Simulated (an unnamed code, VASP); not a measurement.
**Two plane-wave programs on Si**

Contents of INCAR:

```
SYSTEM = Si
  PREC = Accurate
  ENCUT = 520
  EDIFF = 1E-7
  ISMEAR = 0
  SIGMA = 0.03
  LREAL = .FALSE.
  LASPH = .TRUE.
  NELM = 60
  ALGO = Fast
  ISIF = 2
  LWAVE = .FALSE.
  LCHARG = .TRUE.
  GGA = CA
  LELF = .TRUE.
  LVHAR = .TRUE.
  NBANDS = 36
```

KPOINTS

```
Automatic mesh
0
G
  10 10 4
  0 0 0
```

POSCAR

```
Si
1.0
    2.5694712827     -5.7338287353      0.0000000000
    1.3723376483      5.3064036705      0.0000000000
    0.0000000000      0.0000000000     12.5702440454
Si
12
Direct
    0.7570666288      0.2429333712      0.9449750226
    0.2429333712      0.7570666288      0.0550249774
    0.7570666288      0.2429333712      0.5550249774
    0.2429333712      0.7570666288      0.4449750226
    0.4287015211      0.5712984789      0.1572276936
    0.5712984789      0.4287015211      0.8427723064
    0.4287015211      0.5712984789      0.3427723064
    0.5712984789      0.4287015211      0.6572276936
    0.9711041075      0.0288958925      0.9092746508
    0.0288958925      0.9711041075      0.0907253492
    0.9711041075      0.0288958925      0.5907253492
    0.0288958925      0.9711041075      0.4092746508
```

Input for the unnamed code:

```yaml
crystal:
  lattice:
    - [2.5694712827, -5.7338287353, 0.0]
    - [1.3723376483, 5.3064036705, 0.0]
    - [0.0, 0.0, 12.5702440454]
  atoms:
    - { symbol: Si, position: [0.7570666288, 0.2429333712, 0.9449750226] }
    - { symbol: Si, position: [0.2429333712, 0.7570666288, 0.0550249774] }
    - { symbol: Si, position: [0.7570666288, 0.2429333712, 0.5550249774] }
    - { symbol: Si, position: [0.2429333712, 0.7570666288, 0.4449750226] }
    - { symbol: Si, position: [0.4287015211, 0.5712984789, 0.1572276936] }
    - { symbol: Si, position: [0.5712984789, 0.4287015211, 0.8427723064] }
    - { symbol: Si, position: [0.4287015211, 0.5712984789, 0.3427723064] }
    - { symbol: Si, position: [0.5712984789, 0.4287015211, 0.6572276936] }
    - { symbol: Si, position: [0.9711041075, 0.0288958925, 0.9092746508] }
    - { symbol: Si, position: [0.0288958925, 0.9711041075, 0.0907253492] }
    - { symbol: Si, position: [0.9711041075, 0.0288958925, 0.5907253492] }
    - { symbol: Si, position: [0.0288958925, 0.9711041075, 0.4092746508] }
basis:
  ecutwfc: 420
kpoints:
  mp_grid: { grid: [10, 10, 4] }
hamiltonian:
  xc: lda
  pseudopotentials: { kind: paw, paw: { folder: soft_1 } }
scf:
  occupations: { method: gaussian, width: 0.03 }
output:
  forces: true
  stress: true
  eigenvalues: true
```

Change from the starting cell: engineering shear strain xy -0.2250, equal normal strain along x and y +0.0375.

Alike in both runs: task single point; functional LDA; k mesh 10 × 10 × 4; occupations gaussian, width 0.03 eV; no spin polarisation.

|  | VASP | unnamed code |
| --- | --- | --- |
| version | VASP 6.6.1 | unnamed code |
| potentials or method | VASP PAW LDA potentials, release 64 (Si) | scalar-relativistic, plane waves, PAW |
| plane-wave cutoff (eV) | 520 | 420 |
| valence electrons in the cell | 48 | 48 |

```csv
,VASP,unnamed code,unnamed code less VASP
gap on the k mesh at the Fermi level (eV),none,none,-
pressure (GPa),-3.7,-3.7,-0.04
"traceless stress, the component that is largest in VASP (GPa)",12.28,12.26,-0.025
rms of the force components (eV/Å),0.698,0.696,-0.0018
```

The unnamed code warns that its potentials were made for another functional, while VASP's fit it. LDA's correlation is that of Perdew and Zunger in VASP and of Perdew and Wang (1992) in the unnamed code. Atom by atom the forces differ by 0.003 eV/Å (rms over components). A gap of «none» marks a metal or a gap that the smearing closes.

How long it took:

- unnamed code: 20 s of wall time on 4 threads of an Arm Neoverse V2, started by `dft run input.yaml --threads 4 --pin off --max-ram 8192MiB --backend cpu --events-out ev --progress --plain --runs-dir out`.

Each time is that of a single run on a host shared with other jobs, which can slow it. A time includes anything else that the run computed. The unnamed code was a development build. These times show the scale of the cost.
